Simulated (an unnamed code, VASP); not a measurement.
# One calculation of CdS, two programs

File INCAR:

```
SYSTEM = CdS
ALGO = Normal
EDIFF = 1E-6
ENCUT = 500
GGA_COMPAT = .False.
ISIF = 2
ISMEAR = 0
LASPH = .True.
LCHARG = .False.
LREAL = .False.
LWAVE = .False.
NBANDS = 46
NELM = 120
PREC = Accurate
SIGMA = 0.1
```

Contents of KPOINTS:

```
k-points
0
Gamma
  4 4 4
  0 0 0
```

The input POSCAR:

```
CdS
1.0
    4.0738980046      0.0000000000      0.0000000000
    0.0000000000      6.6385795572      0.0000000000
    0.0000000000      0.0000000000      7.0561982941
Cd S
4 4
Direct
    0.5000000000      0.0000000000      0.0000000000
    1.0000000000      0.5000000000      0.1666767000
    1.0000000000      0.0000000000      0.5000021000
    0.5000000000      0.5000000000      0.6666648000
    0.5000000000      0.6230000000      0.0000000000
    1.0000000000      0.1230000000      0.1666767000
    1.0000000000      0.6230000000      0.5000021000
    0.5000000000      0.1230000000      0.6666648000
```

Input for the unnamed code:

```yaml
crystal:
  lattice:
    - [4.0738980046, 0.0, 0.0]
    - [0.0, 6.6385795572, 0.0]
    - [0.0, 0.0, 7.0561982941]
  atoms:
    - { symbol: Cd, position: [0.5, 0.0, 0.0] }
    - { symbol: S, position: [0.5, 0.623, 0.0] }
    - { symbol: Cd, position: [1.0, 0.5, 0.1666767] }
    - { symbol: S, position: [1.0, 0.123, 0.1666767] }
    - { symbol: Cd, position: [1.0, 0.0, 0.5000021] }
    - { symbol: S, position: [1.0, 0.623, 0.5000021] }
    - { symbol: Cd, position: [0.5, 0.5, 0.6666648] }
    - { symbol: S, position: [0.5, 0.123, 0.6666648] }
basis:
  ecutwfc: 420
kpoints:
  mp_grid: { grid: [4, 4, 4] }
hamiltonian:
  xc: lda
  pseudopotentials: { kind: paw, paw: { folder: soft_1 } }
scf:
  occupations: { method: gaussian, width: 0.1 }
output:
  forces: true
  stress: true
  eigenvalues: true
```

Alike in both runs: task single point; functional LDA; k mesh 4 × 4 × 4; occupations gaussian, width 0.1 eV; no spin polarisation.

|  | VASP | unnamed code |
| --- | --- | --- |
| version | VASP 6.6.1 | unnamed code |
| potentials or method | VASP PAW LDA potentials, release 64 (Cd, S) | scalar-relativistic, plane waves, PAW |
| plane-wave cutoff (eV) | 500 | 420 |
| valence electrons in the cell | 72 | 104 |

The unnamed code gave:

| Property | Result |
| --- | --- |
| gap on the k mesh at the Fermi level (eV) | 1.02 |
| least direct gap on the mesh (eV) | 1.02 |
| pressure (GPa) | 0.0 |
| rms of the force components (eV/Å) | 0.021 |

**Question.** Which values does VASP return?

**Answer.** gap on the k mesh at the Fermi level (eV): 1.05; least direct gap on the mesh (eV): 1.05; pressure (GPa): 0.6; rms of the force components (eV/Å): 0.023.

The unnamed code warns that its potentials were made for another functional, while VASP's fit it. LDA's correlation is that of Perdew and Zunger in VASP and of Perdew and Wang (1992) in the unnamed code. VASP's potentials hold 72 valence electrons a cell and the unnamed code's 104, so a difference there can come from the potentials and not from the codes. The unnamed code's warnings: structure snapped to symmetry.

Run times:

- unnamed code: 4.2 s of wall time on 6 threads of an Intel Xeon Platinum 8488C (Sapphire Rapids), started by `dft run input.yaml --threads 6 --pin off --max-ram 17408MiB --backend cpu --events-out ev --progress --plain --runs-dir out`.

Each time is that of a single run on a host shared with other jobs, which can slow it. A run may also have computed things that aren't shown. The unnamed code was a development build. These times show the scale of the cost.
